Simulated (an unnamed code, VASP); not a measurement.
**Sn in VASP and in the unnamed code**

Contents of INCAR:

```
ALGO     = Fast           # electronic algorithm
EDIFF    = 1E-6           # SCF threshold, eV
ENCUT    = 520            # plane-wave cutoff, eV
GGA      = PS             # functional
ISIF     = 2              # what is computed and relaxed
ISMEAR   = 0              # smearing method
LASPH    = True           # aspherical terms in the spheres
LCHARG   = True           # write CHGCAR
LELF     = True           # ELF
LREAL    = False          # projectors in reciprocal space
LVHAR    = True         
LWAVE    = False          # write WAVECAR
NBANDS   = 21             # bands
NELM     = 100            # most SCF steps
PREC     = Accurate       # precision mode
SIGMA    = 0.15           # smearing width, eV
```

Contents of KPOINTS:

```
k-points
0
Gamma
  12 12 12
```

File POSCAR:

```
Sn
1.0
    0.0000000000      3.3754240000      3.2456000000
    3.1157760000      0.0000000000      3.2456000000
    3.1157760000      3.3754240000      0.0000000000
Sn
2
Direct
    0.5000000000      0.5000000000      0.5000000000
    0.7500000000      0.7500000000      0.7500000000
```

Input for the unnamed code:

```yaml
crystal:
  lattice:
    - [0.0, 3.375424, 3.2456]
    - [3.115776, 0.0, 3.2456]
    - [3.115776, 3.375424, 0.0]
  atoms:
    - { symbol: Sn, position: [0.5, 0.5, 0.5] }
    - { symbol: Sn, position: [0.75, 0.75, 0.75] }
basis:
  ecutwfc: 420
kpoints:
  mp_grid: { grid: [12, 12, 12] }
hamiltonian:
  xc: pbesol
scf:
  occupations: { method: gaussian, width: 0.15 }
output:
  forces: true
  stress: true
  eigenvalues: true
  write_density: true
  write_potential: true
  elf: true
  volumetric_format: npy
```

Change from the starting cell: strain -0.0400 x Voigt [1, -1, 0, 0, 0, 0], atoms carried along.

Alike in both runs: task single point; functional PBEsol; k mesh 12 × 12 × 12; occupations gaussian, width 0.15 eV; no spin polarisation.

|  | VASP | unnamed code |
| --- | --- | --- |
| version | VASP 6.6.1 | unnamed code |
| potentials or method | VASP PAW PBE potentials, release 64 (Sn_d) | scalar-relativistic, plane waves, PAW |
| plane-wave cutoff (eV) | 520 | 420 |
| valence electrons in the cell | 28 | 28 |

```tsv
	VASP	unnamed code	unnamed code less VASP
gap on the k mesh at the Fermi level (eV)	none	none	-
pressure (GPa)	1.0	1.0	+0.06
traceless stress, the component that is largest in VASP (GPa)	-1.27	-1.27	+0.001
```

VASP's potentials were made for PBE, not for PBEsol. A gap of «none» marks a metal or a gap that the smearing closes. With one functional, cell and mesh, what is left measures potentials, basis and numerics.

Run times:

|  | VASP | unnamed code |
| --- | --- | --- |
| wall time | not given | 12 s |
| run on | 1 core | 1 thread |
| processor | Intel Xeon 6975P-C (Granite Rapids) | Intel Xeon 6975P-C (Granite Rapids) |
| launch command | `mpirun -np 1 vasp_std > vasp.out` | `dft run input.yaml --threads 1 --pin off --max-ram 2560MiB --backend cpu --events-out ev --progress --plain --runs-dir out` |

Each time is that of a single run on a shared host, so it is rough. A time includes anything else that the run computed. The unnamed code was a development build. These times show the scale of the cost.
